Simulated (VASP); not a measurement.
# BAs: single point with PBEsol+D4

BAs, a sheet with vacuum:

```
CELL_PARAMETERS angstrom
3.35626 0.00000 0.00000
-1.67813 2.90660 0.00000
0.00000 0.00000 23.80000
ATOMIC_POSITIONS crystal
B 0.33333 0.66667 0.29412
As 0.66667 0.33333 0.29412
```

```json
{
  "Program": "VASP 6.6.1",
  "Task": "single point",
  "Functional": "PBEsol",
  "Dispersion": "D4",
  "Potentials or basis": "VASP PAW PBE potentials, release 64 (B, As)",
  "Cutoff": "420 eV",
  "k mesh": "12 × 12 × 1",
  "Occupations": "gaussian, width 0.03 eV",
  "Spin": "no spin polarisation"
}
```

```yaml
Band_gap_on_the_k_mesh: 0.73 eV
Dispersion_energy_per_atom: -0.075 eV
```

Levels at points of the mesh, in eV from the valence-band top:
```tsv
k point	band 2	band 3	band 4	band 5	band 6	band 7
(0.00, 0.00, 0.00)	-4.04	-1.49	-1.49	3.70	4.11	4.74
(0.50, 0.00, 0.00)	-8.29	-3.62	-1.08	1.42	2.55	7.58
```

Run time: 100 s on 1 thread of Intel Xeon 8259CL, on a shared host, peak memory 0.29 GiB.

Caveat: semilocal functionals underestimate gaps, and a narrow one can read as zero.
